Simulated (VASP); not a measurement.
Zr2CO2, 5 atoms in the cell. The cell holds a slab with vacuum, 5 atoms: a = 3.254 Å, b = 3.254 Å, c = 25.960 Å, α = 90.00°, β = 90.00°, γ = 120.00°. 

```yaml
Program: VASP 6.6.1
Task: single point
Functional: LDA
Potentials_or_basis: VASP PAW LDA potentials, release 64 (O, Zr_sv, C)
Cutoff: 520 eV
k_mesh: 12 × 12 × 1
Occupations: gaussian, width 0.04 eV
Spin: no spin polarisation
Dipole_correction: yes
Further_INCAR_settings: ALGO = Normal; EDIFF = 1e-06; NBANDS = 28; NELMDL = -8
```

Potentials or basis: VASP PAW LDA potentials, release 64 (O, Zr_sv, C).

The run is started by

```console
$ cat potpaw_LDA.64/O/POTCAR potpaw_LDA.64/Zr_sv/POTCAR potpaw_LDA.64/C/POTCAR > POTCAR
$ mpirun -np 1 vasp_std > vasp.out
```

Hardware: 1 thread of Intel Xeon 8481C (shared host).

Problem. How long does it take, and how much memory?

Solution. Wall time 2.7 min on 1 thread of Intel Xeon 8481C (shared host), peak memory 0.33 GiB. Counts: scf iterations 26, k points 19.
